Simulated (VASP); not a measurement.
# In (I4/mmm) in VASP: relaxation of volume and atoms at fixed shape with PBEsol

Aim: the relaxation of volume and atoms at fixed shape of In with PBEsol.

All numbers are computed with VASP 6.6.1; they aren't measurements. Logs are shortened: lines on timing, memory, paths and dates and some standing lists are left out, and cuts for length are marked.

### 1 The cell of the first run

The structure is tetragonal, space group I4/mmm (No. 139). Conventional cell: a = 3.251 Å, b = 3.251 Å, c = 4.947 Å, α = 90.00°, β = 90.00°, γ = 90.00°. In (site symmetry 4/mmm) has 12 In at 3.25 to 3.38 Å within 4.3 Å.

### 2 Relaxation of volume and atoms at fixed shape, PBEsol

INCAR reads:

```
SYSTEM = In
PREC     = Accurate       ! precision mode
ENCUT    = 500            ! plane-wave cutoff, eV
EDIFF    = 1E-7           ! SCF threshold, eV
ISMEAR   = 1              ! smearing method
SIGMA    = 0.1            ! smearing width, eV
LREAL    = .FALSE.        ! projectors in reciprocal space
LASPH    = .TRUE.         ! aspherical terms in the spheres
NELM     = 120            ! most SCF steps
ALGO     = Normal         ! electronic algorithm
ISIF     = 8              ! what is computed and relaxed
LWAVE    = .FALSE.        ! write WAVECAR
LCHARG   = .FALSE.        ! write CHGCAR
GGA      = PS             ! functional
IBRION   = 2              ! ionic algorithm
NSW      = 80             ! ionic steps
EDIFFG   = -0.03          ! ionic threshold
GGA_COMPAT= .FALSE.      
NELMIN   = 4
```

KPOINTS reads:

```
Automatic mesh
0
G
  8 8 8
  0 0 0
```

POSCAR reads:

```
In
1.0
   -1.6254700000      1.6254700000      2.4737000000
    1.6254700000     -1.6254700000      2.4737000000
    1.6254700000      1.6254700000     -2.4737000000
In
1
Direct
    0.0000000000      0.0000000000      0.0000000000
```

Potentials or basis: VASP PAW PBE potentials, release 64 (In_d).

Launch:

```sh
cat potpaw_PBE.64/In_d/POTCAR > POTCAR
mpirun -np 1 vasp_std > vasp.out
```

OUTCAR:

```text
SYSTEM = In
   PREC = Accurate
   ENCUT = 500
   EDIFF = 1E-7
   ISMEAR = 1
   LREAL = .FALSE.
   LASPH = .TRUE.
   NELM = 120
   ISIF = 8
   GGA = PS
   IBRION = 2
   NSW = 80
   EDIFFG = -0.03
   NELMIN = 4

 ion  position               nearest neighbor table
   1  0.000  0.000  0.000-

  LATTYP: Found a body centered tetragonal cell.
 ALAT       =     3.2509400000
 C/A-ratio  =     1.5218367611

  Lattice vectors:

 A1 = (  -1.6254700000,   1.6254700000,   2.4737000000)
 A2 = (   1.6254700000,  -1.6254700000,   2.4737000000)
 A3 = (   1.6254700000,   1.6254700000,  -2.4737000000)

Analysis of symmetry for initial positions (statically):
=====================================================================
 Subroutine PRICEL returns:
 Original cell was already a primitive cell.

 Routine SETGRP: Setting up the symmetry group for a
 body centered tetragonal supercell.

 Subroutine GETGRP returns: Found 16 space group operations
 (whereof 16 operations were pure point group operations)
 out of a pool of 16 trial point group operations.

The static configuration has the point symmetry D_4h.

Analysis of symmetry for dynamics (positions and initial velocities):
=====================================================================
 Subroutine PRICEL returns:
 Original cell was already a primitive cell.

 Routine SETGRP: Setting up the symmetry group for a
 body centered tetragonal supercell.

 Subroutine GETGRP returns: Found 16 space group operations
 (whereof 16 operations were pure point group operations)
 out of a pool of 16 trial point group operations.

The dynamic configuration has the point symmetry D_4h.

 Subroutine INISYM returns: Found 16 space group operations
 (whereof 16 operations are pure point group operations),
 and found     1 'primitive' translations

----------------------------------------------------------------------------------------

                                     Primitive cell

  volume of cell :      26.1436

  direct lattice vectors                    reciprocal lattice vectors
    -1.625470000  1.625470000  2.473700000     0.000000000  0.307603339  0.202126369
     1.625470000 -1.625470000  2.473700000     0.307603339  0.000000000  0.202126369
     1.625470000  1.625470000 -2.473700000     0.307603339  0.307603339  0.000000000

  length of vectors
     3.376906444  3.376906444  3.376906444     0.368069129  0.368069129  0.435016814

  position of ions in fractional coordinates (direct lattice)
     0.000000000  0.000000000  0.000000000

  ion indices of the primitive-cell ions
   primitive index   ion index
                 1           1

----------------------------------------------------------------------------------------

 KPOINTS: Automatic mesh

Automatic generation of k-mesh.
 Grid dimensions read from file:
 generate k-points for:    8    8    8

 Generating k-lattice:

  Cartesian coordinates                     Fractional coordinates (reciprocal lattice)
     0.000000000  0.038450417  0.025265796     0.125000000  0.000000000 -0.000000000
     0.038450417  0.000000000  0.025265796     0.000000000  0.125000000 -0.000000000
     0.038450417  0.038450417  0.000000000     0.000000000  0.000000000  0.125000000

  Length of vectors
     0.046008641  0.046008641  0.054377102

  Shift w.r.t. Gamma in fractional coordinates (k-lattice)
     0.000000000  0.000000000  0.000000000

 Subroutine IBZKPT returns following result:
[... 52 lines left out ...]
   NSW    =     80    number of steps for IOM
   IBRION =      2    ionic relax: 0-MD 1-quasi-New 2-CG
   NFREE  =      1    steps in history (QN), initial steepest desc. (CG)
   ISIF   =      8    stress and relaxation
   ISYM   =      2    0-nonsym 1-usesym 2-fastsym
   POTIM  = 0.5000    time-step for ionic-motion
   TEBEG  =    0.0;   TEEND  =   0.0 temperature during run
   PSTRESS=    0.0 pullay stress
   NELECT =      13.0000    total number of electrons
   NUPDOWN=      -1.0000    fix difference up-down
   EMIN   =  10.00;   EMAX   =-10.00  energy-range for DOS
   EFERMI =   0.00;   METHOD = LEGACY
   ISMEAR =     1;   SIGMA  =   0.10  broadening in eV -4-tet -1-fermi 0-gaus
   EFERMI_NEDOS =   21; number of points for ismear=-14 and -15
   IALGO  =     38    algorithm
   IMIX   =      4    mixing-type and parameters
     AMIX     =   0.40;   BMIX     =  1.00
     AMIX_MAG =   1.60;   BMIX_MAG =  1.00
  volume/ion in A,a.u.               =      26.14       176.43
  Fermi-wavevector in a.u.,A,eV,Ry     =   1.296983  2.450943 22.887245  1.682165
  Thomas-Fermi vector in A             =   2.428405
   LORBIT       =      0    0 simple, 1 ext, 2 COOP (PROOUT), +10 PAW based schemes
   GGA     = PS    functional components
   LHFCALC =     F    Hartree Fock is set to
   AEXX    =    0.0000 exact exchange contribution
   IVDW    =     0    specifies the selected vdW correction
   LEPSILON=     F    determine dielectric tensor
   LRPA    =     F    only Hartree local field effects (RPA)
 conjugate gradient relaxation of ions
 non-spin polarized calculation
 Methfessel and Paxton  Order N= 1 SIGMA  =   0.10
  energy-cutoff  :      500.00
  volume of cell :       26.14
 maximum number of plane-waves:       671
 NGX is ok and might be reduce to    28

--------------------------------------- Ionic step        1  -------------------------------------------

 number of electron      13.0000006 magnetization

 Free energy of the ion-electron system (eV)
  ---------------------------------------------------
  ext. energy  EPLUGINS =         0.00000000
  ---------------------------------------------------
  free energy    TOTEN  =        -2.97638501 eV

  energy without entropy =       -2.97670010  energy(sigma->0) =       -2.97649004

------------------------ aborting loop because EDIFF is reached ----------------------------------------

  FORCE on cell =-STRESS in cart. coord.  units (eV):
  Direction    XX          YY          ZZ          XY          YZ          ZX
  --------------------------------------------------------------------------------------
  -------------------------------------------------------------------------------------
  Total       -0.4463679     -0.4463679      0.2906861      0.0000000      0.0000000      0.0000000
  in kB      -27.3551195    -27.3551195     17.8143456      0.0000000      0.0000000      0.0000000
  external PRESSURE =     -12.2986311 kB  Pullay stress =       0.0000000 kB

 VOLUME and BASIS-vectors are now :
 -----------------------------------------------------------------------------
  energy-cutoff  :      500.00
  volume of cell :       26.14
      direct lattice vectors                 reciprocal lattice vectors
    -1.625470000  1.625470000  2.473700000     0.000000000  0.307603339  0.202126369
     1.625470000 -1.625470000  2.473700000     0.307603339  0.000000000  0.202126369
     1.625470000  1.625470000 -2.473700000     0.307603339  0.307603339  0.000000000

 POSITION                                       TOTAL-FORCE (eV/Angst)
 -----------------------------------------------------------------------------------
      0.00000      0.00000      0.00000         0.000000     -0.000000      0.000000
 -----------------------------------------------------------------------------------
    total drift:                               -0.000000     -0.000000     -0.000000

  FREE ENERGIE OF THE ION-ELECTRON SYSTEM (eV)
  ---------------------------------------------------
  free  energy   TOTEN  =        -2.9763850073 eV

  energy  without entropy=       -2.9767000953  energy(sigma->0) =       -2.97649004

--------------------------------------- Ionic step        2  -------------------------------------------

 number of electron      13.0000002 magnetization

 Free energy of the ion-electron system (eV)
  ---------------------------------------------------
  ext. energy  EPLUGINS =         0.00000000
  ---------------------------------------------------
  free energy    TOTEN  =        -2.97914865 eV

  energy without entropy =       -2.97943336  energy(sigma->0) =       -2.97924355

 E-fermi :   7.7330     XC(G=0): -10.5494

 val. band max:        7.7264714816   @ k =  -0.3750   0.3750   0.2500
 cond. band min:       7.8184780519   @ k =   0.3750   0.3750  -0.0000
 fundamental gap:      0.0920065703
 Fermi energy:         7.7330313691

 k-point     1 :       0.0000    0.0000    0.0000
  band No.  band energies     occupation
      1      -6.9623      2.00000
      2      -6.8451      2.00000
      3      -6.8451      2.00000
      4      -6.7542      2.00000
      5      -6.6443      2.00000
      6      -2.0776      2.00000
      7      18.4829      0.00000
      8      18.4829      0.00000
      9      18.6681      0.00000
     10      19.3462      0.00000
[... 287 lines left out ...]
 k-point    24 :       0.3750    0.1250    0.1250
  band No.  band energies     occupation
      1      -6.9025      2.00000
      2      -6.8866      2.00000
      3      -6.7368      2.00000
      4      -6.6891      2.00000
      5      -6.5133      2.00000
      6       4.2032      2.00000
      7       5.2850      2.00000
      8      12.0396      0.00000
      9      13.0924      0.00000
     10      17.5518      0.00000

 [... further k-points ...]

------------------------ aborting loop because EDIFF is reached ----------------------------------------

  FORCE on cell =-STRESS in cart. coord.  units (eV):
  Direction    XX          YY          ZZ          XY          YZ          ZX
  --------------------------------------------------------------------------------------
  -------------------------------------------------------------------------------------
  Total       -0.2361696     -0.2361696      0.5139894      0.0000000     -0.0000000      0.0000000
  in kB      -14.9020111    -14.9020111     32.4321021      0.0000000     -0.0000000      0.0000000
  external PRESSURE =       0.8760267 kB  Pullay stress =       0.0000000 kB

 VOLUME and BASIS-vectors are now :
 -----------------------------------------------------------------------------
  energy-cutoff  :      500.00
  volume of cell :       25.39
      direct lattice vectors                 reciprocal lattice vectors
    -1.609733024  1.609733024  2.449750891     0.000000000  0.310610513  0.204102385
     1.609733024 -1.609733024  2.449750891     0.310610513  0.000000000  0.204102385
     1.609733024  1.609733024 -2.449750891     0.310610513  0.310610513  0.000000000

 POSITION                                       TOTAL-FORCE (eV/Angst)
 -----------------------------------------------------------------------------------
      0.00000      3.21947      0.00000        -0.000000      0.000000      0.000000
 -----------------------------------------------------------------------------------
    total drift:                                0.000000      0.000000     -0.000000

  FREE ENERGIE OF THE ION-ELECTRON SYSTEM (eV)
  ---------------------------------------------------
  free  energy   TOTEN  =        -2.9791486496 eV

  energy  without entropy=       -2.9794333565  energy(sigma->0) =       -2.97924355

 reached required accuracy - stopping structural energy minimisation
```

It took 35 s on 1 thread of Intel Xeon (Emerald Rapids), shared host; peak memory 0.17 GiB.

Results:

```yaml
Free_energy: -2.9791 eV
Relaxed_volume: 25.39 Å³/atom
Relaxed_cell: a = 3.344 Å, b = 3.344 Å, c = 3.344 Å, α = 122.45°, β = 122.45°, γ = 85.80°
Space_group_after_relaxing_to_0.1_Å: I4/mmm (No. 139)
Energy_gained_by_relaxing: 2.8 meV/atom
Ionic_steps: 2
Pressure_after_relaxing: 0.1 GPa
Band_gap_on_the_k_mesh: zero (an odd number of electrons rules out a gap without spin polarisation)
```

Stress tensor (GPa, compression positive):
```
-1.49  0.00  0.00
 0.00 -1.49  0.00
 0.00  0.00  3.24
```

Step by step:
```tsv
step	energy change (eV)	largest force (eV/Å)	pressure (GPa)	volume (Å³)
1	0.0000	0.0000	-1.23	26.14
2	-0.0028	0.0000	0.09	25.39
```

Final structure:
```
CELL_PARAMETERS angstrom
-1.60973 1.60973 2.44975
1.60973 -1.60973 2.44975
1.60973 1.60973 -2.44975
ATOMIC_POSITIONS crystal
In 0.00000 0.00000 0.00000
```

Caveat: the PAW data sets were made with another functional, which shifts forces and pressure a little; spin-orbit coupling is left out, which moves the levels of the heavy elements.

The gap in the log of VASP goes by the Fermi energy; the results here count the filled bands.